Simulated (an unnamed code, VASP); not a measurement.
Two plane-wave programs on WSe2

```
W Se
1.0
     3.31794    0.02074    0.00000
    -1.64101    2.86305    0.00000
     0.00000    0.00000   16.65814
W Se
1 2
Direct
  0.00000 0.00000 0.00000
  0.33333 0.66667 0.09979
  0.33333 0.66667 0.90021
```

Change from the starting cell: strain +0.0125 x Voigt [0, 0, 0, 0, 0, 1], atoms carried along.

Alike in both runs: task single point; functional PBEsol; dispersion D3(BJ); k mesh 12 × 12 × 2; occupations gaussian, width 0.05 eV; no spin polarisation.

```csv
,VASP,unnamed code
version,VASP 6.6.1,unnamed code
potentials or method,"VASP PAW PBE potentials, release 64 (W_sv, Se)","scalar-relativistic, plane waves, PAW"
plane-wave cutoff (eV),520,420
valence electrons in the cell,26,46
```

|  | VASP | unnamed code | unnamed code less VASP |
| --- | --- | --- | --- |
| gap on the k mesh at the Fermi level (eV) | 1.52 | 1.52 | +0.003 |
| least direct gap on the mesh (eV) | 1.52 | 1.52 | +0.003 |
| rms of the force components (eV/Å) | 0.072 | 0.096 | +0.0242 |

VASP's potentials were made for PBE, not for PBEsol. Atom by atom the forces differ by 0.027 eV/Å (rms over components). VASP's potentials hold 26 valence electrons a cell and the unnamed code's 46, so a difference there can come from the potentials and not from the codes.

Spin-orbit coupling is off throughout.

How long it took:

|  | VASP | unnamed code |
| --- | --- | --- |
| wall time | not given | 74 s |
| run on | 1 core | 1 thread |
| processor | AMD EPYC 9R45 (Zen 5) | Intel Xeon at 2.5 GHz (Skylake/Cascade Lake) |
| launch command | `mpirun -np 1 vasp_std > vasp.out` | `dft run input.yaml --threads 1 --pin off --max-ram 2560MiB --backend cpu --events-out ev --progress --plain --runs-dir out` |

Each time is that of a single run on a shared host, so it is rough. A run may also have computed things that aren't shown. The unnamed code was a development build.
